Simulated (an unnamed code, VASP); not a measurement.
One calculation of BP4, two programs

```
B P
1.0
     3.04552    0.00000    0.00000
    -1.52276    2.63750    0.00000
     0.00000    0.00000    9.79281
B P
1 4
Direct
  0.00000 0.00000 0.00000
  0.33333 0.66667 0.86586
  0.33333 0.66667 0.37680
  0.66667 0.33333 0.13414
  0.66667 0.33333 0.62320
```

Change from the starting cell: species swapped into the Co4H type (P-3m1, No. 164).

Alike in both runs: task relaxation of cell and atoms; functional PBE; k mesh 6 × 6 × 2; occupations gaussian, width 0.1 eV; no spin polarisation.

```csv
,VASP,unnamed code
version,VASP 6.6.1,unnamed code
potentials or method,"VASP PAW PBE potentials, release 64 (B, P), cutoff 600 eV","scalar-relativistic, plane waves, PAW"
valence electrons in the cell,23,23
```

|  | VASP | unnamed code | unnamed code less VASP |
| --- | --- | --- | --- |
| gap on the k mesh at the Fermi level, each at its own relaxed structure (eV) | none | none | - |
| relaxed volume (Å³/atom) | 12.75 | 13.97 | +1.218 |
| relaxed cell length with the largest relative difference (Å) | 7.191 | 7.908 | +0.7173 |

A gap of «none» marks a metal or a gap that the smearing closes. One of these differences is far larger than is usual between the two programs; its cause wasn't traced.

The k mesh is coarse, so the values compare programs but aren't converged. Noted on VASP's run: the volume moved by over 15 %.

Cost of the runs:

|  | VASP | unnamed code |
| --- | --- | --- |
| wall time | not given | 18 s |
| run on | 1 core | 1 thread |
| processor | Intel Xeon Platinum 8488C (Sapphire Rapids) | Arm Neoverse V2 |
| launch command | `mpirun -np 1 vasp_std > vasp.out` | `dft run input.yaml --threads 1 --pin off --max-ram 2560MiB --backend cpu --events-out ev --progress --plain --runs-dir out` |

Each time is that of a single run on a shared host, so it is rough. The unnamed code's time covers its whole relaxation, of 12 steps. The unnamed code was a development build.
